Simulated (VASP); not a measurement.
# Sr (Fm-3m) in VASP: electric field gradients with LDA

Aim: the electric field gradients of Sr with LDA.

Program: VASP 6.6.1. These are calculated values, not measurements. Logs are shortened: lines on timing, memory, paths and dates and some standing lists are left out, and cuts for length are marked.

**1. The cell of the first run**

It takes space group Fm-3m (No. 225, cubic). The conventional cell has a = 6.067 Å, b = 6.067 Å, c = 6.067 Å, α = 90.00°, β = 90.00°, γ = 90.00°. Sr (site symmetry m-3m) has 12 Sr at 4.29 Å within 5.6 Å.

**2. Electric field gradients, LDA**

Contents of INCAR:

```
  PREC = Accurate
  ENCUT = 400
  EDIFF = 1E-8
  ISMEAR = -1
  SIGMA = 0.03
  LREAL = F
  LASPH = T
  NELM = 120
  ALGO = Normal
  ISIF = 2
  LWAVE = F
  LCHARG = F
  GGA = CA
  LEFG = T
  NBANDS = 11
  GGA_COMPAT = F
```

Contents of KPOINTS:

```
regular mesh
0
Gamma
  9 9 9
```

Contents of POSCAR:

```
Sr
1.0
    0.0000000000      3.0336031291      3.0336031291
    3.0336031291      0.0000000000      3.0336031291
    3.0336031291      3.0336031291      0.0000000000
Sr
1
Direct
    0.0000000000      0.0000000000      0.0000000000
```

Potentials or basis: VASP PAW LDA potentials, release 64 (Sr_sv).

Command:

```bash
$ cat potpaw_LDA.64/Sr_sv/POTCAR > POTCAR
$ mpirun -np 1 vasp_std > vasp.out
```

OUTCAR:

```text
PREC = Accurate
   ENCUT = 400
   EDIFF = 1E-8
   ISMEAR = -1
   LREAL = F
   LASPH = T
   NELM = 120
   ISIF = 2
   GGA = CA

 ion  position               nearest neighbor table
   1  0.000  0.000  0.000-

  LATTYP: Found a face centered cubic cell.
 ALAT       =     6.0672062582

  Lattice vectors:

 A1 = (   0.0000000000,   3.0336031291,   3.0336031291)
 A2 = (   3.0336031291,   0.0000000000,   3.0336031291)
 A3 = (   3.0336031291,   3.0336031291,   0.0000000000)

Analysis of symmetry for initial positions (statically):
=====================================================================
 Subroutine PRICEL returns:
 Original cell was already a primitive cell.

 Routine SETGRP: Setting up the symmetry group for a
 face centered cubic supercell.

 Subroutine GETGRP returns: Found 48 space group operations
 (whereof 48 operations were pure point group operations)
 out of a pool of 48 trial point group operations.

The static configuration has the point symmetry O_h .

Analysis of symmetry for dynamics (positions and initial velocities):
=====================================================================
 Subroutine PRICEL returns:
 Original cell was already a primitive cell.

 Routine SETGRP: Setting up the symmetry group for a
 face centered cubic supercell.

 Subroutine GETGRP returns: Found 48 space group operations
 (whereof 48 operations were pure point group operations)
 out of a pool of 48 trial point group operations.

The dynamic configuration has the point symmetry O_h .

 Subroutine INISYM returns: Found 48 space group operations
 (whereof 48 operations are pure point group operations),
 and found     1 'primitive' translations

----------------------------------------------------------------------------------------

                                     Primitive cell

  volume of cell :      55.8350

  direct lattice vectors                    reciprocal lattice vectors
     0.000000000  3.033603129  3.033603129    -0.164820505  0.164820505  0.164820505
     3.033603129  0.000000000  3.033603129     0.164820505 -0.164820505  0.164820505
     3.033603129  3.033603129  0.000000000     0.164820505  0.164820505 -0.164820505

  length of vectors
     4.290162688  4.290162688  4.290162688     0.285477489  0.285477489  0.285477489

  position of ions in fractional coordinates (direct lattice)
     0.000000000  0.000000000  0.000000000

  ion indices of the primitive-cell ions
   primitive index   ion index
                 1           1

----------------------------------------------------------------------------------------

 KPOINTS: regular mesh

Automatic generation of k-mesh.
 Grid dimensions read from file:
 generate k-points for:    9    9    9

 Generating k-lattice:

  Cartesian coordinates                     Fractional coordinates (reciprocal lattice)
    -0.018313389  0.018313389  0.018313389     0.111111111  0.000000000  0.000000000
     0.018313389 -0.018313389  0.018313389     0.000000000  0.111111111  0.000000000
     0.018313389  0.018313389 -0.018313389     0.000000000  0.000000000  0.111111111

  Length of vectors
     0.031719721  0.031719721  0.031719721

  Shift w.r.t. Gamma in fractional coordinates (k-lattice)
     0.000000000  0.000000000  0.000000000

 Subroutine IBZKPT returns following result:
 ===========================================

 Found     35 irreducible k-points:

 Following reciprocal coordinates:
            Coordinates               Weight
  0.000000  0.000000  0.000000      1.000000
  0.111111  0.000000  0.000000      8.000000
  0.222222  0.000000  0.000000      8.000000
  0.333333  0.000000  0.000000      8.000000
  0.444444  0.000000  0.000000      8.000000
  0.111111  0.111111  0.000000      6.000000
[... 16 lines left out ...]
 -0.333333  0.333333  0.000000     12.000000
  0.444444  0.444444  0.000000      6.000000
 [... further k-points ...]
   k-points           NKPTS =     35   k-points in BZ     NKDIM =     35   number of bands    NBANDS=     11
   number of dos      NEDOS =    301   number of ions     NIONS =      1
   total plane-waves  NPLWV =  21952
   dimension x,y,z NGX =    28 NGY =   28 NGZ =   28
   dimension x,y,z NGXF=    56 NGYF=   56 NGZF=   56
   ions per type =               1
   NGX,Y,Z   is equivalent  to a cutoff of  10.85, 10.85, 10.85 a.u.
   NGXF,Y,Z  is equivalent  to a cutoff of  21.70, 21.70, 21.70 a.u.
 SYSTEM =  unknown system
   PREC   = accura    normal or accurate (medium, high low for compatibility)
   ISTART =      0    job   : 0-new  1-cont  2-samecut
   ICHARG =      2    charge: 1-file 2-atom 10-const
   ISPIN  =      1    spin polarized calculation?
   LNONCOLLINEAR =      F non collinear calculations
   LSORBIT =      F    spin-orbit coupling
   LASPH  =      T    aspherical Exc in radial PAW
   ENCUT  =  400.0 eV  29.40 Ry    5.42 a.u.   7.00  7.00  7.00*2*pi/ulx,y,z
   NELM   =    120;   NELMIN=  2; NELMDL= -5     # of ELM steps
   EDIFF  = 0.1E-07   stopping-criterion for ELM
   LREAL  =      F    real-space projection
   EDIFFG = 0.1E-06   stopping-criterion for IOM
   NSW    =      0    number of steps for IOM
   IBRION =     -1    ionic relax: 0-MD 1-quasi-New 2-CG
   NFREE  =      0    steps in history (QN), initial steepest desc. (CG)
   ISIF   =      2    stress and relaxation
   ISYM   =      2    0-nonsym 1-usesym 2-fastsym
   POTIM  = 0.5000    time-step for ionic-motion
   TEBEG  =    0.0;   TEEND  =   0.0 temperature during run
   PSTRESS=    0.0 pullay stress
   NELECT =      10.0000    total number of electrons
   NUPDOWN=      -1.0000    fix difference up-down
   EMIN   =  10.00;   EMAX   =-10.00  energy-range for DOS
   EFERMI =   0.00;   METHOD = LEGACY
   ISMEAR =    -1;   SIGMA  =   0.03  broadening in eV -4-tet -1-fermi 0-gaus
   EFERMI_NEDOS =   21; number of points for ismear=-14 and -15
   IALGO  =     38    algorithm
   IMIX   =      4    mixing-type and parameters
     AMIX     =   0.40;   BMIX     =  1.00
     AMIX_MAG =   1.60;   BMIX_MAG =  1.00
  volume/ion in A,a.u.               =      55.83       376.79
  Fermi-wavevector in a.u.,A,eV,Ry     =   0.922797  1.743833 11.586094  0.851554
  Thomas-Fermi vector in A             =   2.048363
   LORBIT       =      0    0 simple, 1 ext, 2 COOP (PROOUT), +10 PAW based schemes
   GGA     = CA    functional components
   LHFCALC =     F    Hartree Fock is set to
   AEXX    =    0.0000 exact exchange contribution
   IVDW    =     0    specifies the selected vdW correction
   LEPSILON=     F    determine dielectric tensor
   LRPA    =     F    only Hartree local field effects (RPA)
 non-spin polarized calculation
  energy-cutoff  :      400.00
  volume of cell :       55.83
 maximum number of plane-waves:      1026
   NGX = 13   NGY = 13   NGZ = 13

 number of electron      10.0000000 magnetization

 Free energy of the ion-electron system (eV)
  ---------------------------------------------------
  ext. energy  EPLUGINS =         0.00000000
  ---------------------------------------------------
  free energy    TOTEN  =        -1.85711712 eV

  energy without entropy =       -1.85421920  energy(sigma->0) =       -1.85566816

 E-fermi :   1.3721     XC(G=0):  -7.5089

 val. band max:        1.3204098381   @ k =  -0.3333   0.4444   0.2222
 cond. band min:       1.4245664867   @ k =  -0.4444   0.2222   0.0000
 fundamental gap:      0.1041566487
 Fermi energy:         1.3721138891

 k-point     1 :       0.0000    0.0000    0.0000
  band No.  band energies     occupation
      1     -35.1164      2.00000
      2     -17.1008      2.00000
      3     -17.1008      2.00000
      4     -17.1008      2.00000
      5      -2.2699      2.00000
      6       3.5934      0.00000
      7       3.5934      0.00000
      8       3.5934      0.00000
      9       5.0210      0.00000
     10       5.0210      0.00000
     11       8.4992      0.00000

 k-point     2 :       0.1111    0.0000    0.0000
  band No.  band energies     occupation
      1     -35.1148      2.00000
      2     -17.1237      2.00000
      3     -17.1039      2.00000
      4     -17.1039      2.00000
      5      -2.0737      2.00000
      6       3.3170      0.00000
      7       3.6807      0.00000
      8       3.6807      0.00000
      9       4.9155      0.00000
     10       4.9155      0.00000
     11       8.9606      0.00000
[... 295 lines left out ...]
 k-point    24 :       0.4444    0.4444    0.0000
  band No.  band energies     occupation
      1     -35.0991      2.00000
      2     -17.2753      2.00000
      3     -17.1685      2.00000
      4     -17.1685      2.00000
      5       0.5972      2.00000
      6       1.7099      0.00003
      7       2.4503      0.00000
      8       5.8369      0.00000
      9       5.8369      0.00000
     10       6.0129      0.00000
     11       7.1366      0.00000

 [... further k-points ...]
[... 5 lines left out ...]
  --------------------------------------------------------------------------------------
  -------------------------------------------------------------------------------------
  Total       -0.5446876     -0.5446876     -0.5446876     -0.0000000     -0.0000000      0.0000000
  in kB      -15.6297406    -15.6297406    -15.6297406     -0.0000000     -0.0000000      0.0000000
  external PRESSURE =     -15.6297406 kB  Pullay stress =       0.0000000 kB

 VOLUME and BASIS-vectors are now :
 -----------------------------------------------------------------------------
  energy-cutoff  :      400.00
  volume of cell :       55.83
      direct lattice vectors                 reciprocal lattice vectors
     0.000000000  3.033603129  3.033603129    -0.164820505  0.164820505  0.164820505
     3.033603129  0.000000000  3.033603129     0.164820505 -0.164820505  0.164820505
     3.033603129  3.033603129  0.000000000     0.164820505  0.164820505 -0.164820505

 POSITION                                       TOTAL-FORCE (eV/Angst)
 -----------------------------------------------------------------------------------
      0.00000      0.00000      0.00000         0.000000      0.000000      0.000000
 -----------------------------------------------------------------------------------
    total drift:                               -0.000000     -0.000000     -0.000000

  FREE ENERGIE OF THE ION-ELECTRON SYSTEM (eV)
  ---------------------------------------------------
  free  energy   TOTEN  =        -1.8571171245 eV

  energy  without entropy=       -1.8542191988  energy(sigma->0) =       -1.85566816

 Electric field gradients (V/A^2)
---------------------------------------------------------------------
 ion       V_xx      V_yy      V_zz      V_xy      V_xz      V_yz
---------------------------------------------------------------------
   1      -0.000     0.000     0.000    -0.000    -0.000    -0.000
---------------------------------------------------------------------

 Electric field gradients after diagonalization (V/A^2)
 (convention: |V_zz| > |V_xx| > |V_yy|)
----------------------------------------------------------------------
 ion       V_xx      V_yy      V_zz     asymmetry (V_yy - V_xx)/ V_zz
----------------------------------------------------------------------
   1       0.000     0.000    -0.000       0.000
----------------------------------------------------------------------

           NMR quadrupolar parameters

 Cq : quadrupolar parameter    Cq=e*Q*V_zz/h
 eta: asymmetry parameters     (V_yy - V_xx)/ V_zz
 Q  : nuclear electric quadrupole moment in mb (millibarn)
----------------------------------------------------------------------
 ion       Cq(MHz)       eta       Q (mb)
----------------------------------------------------------------------
   1      -0.000       0.000       1.000
----------------------------------------------------------------------
```

It took 12 s on 1 thread of Intel Xeon 8481C, shared host; peak memory 0.14 GiB.

Results:

* Free energy: -1.8571 eV
* Pressure: -1.6 GPa
* Largest electric field gradient by atom: under 0.05 V/Å² on every atom
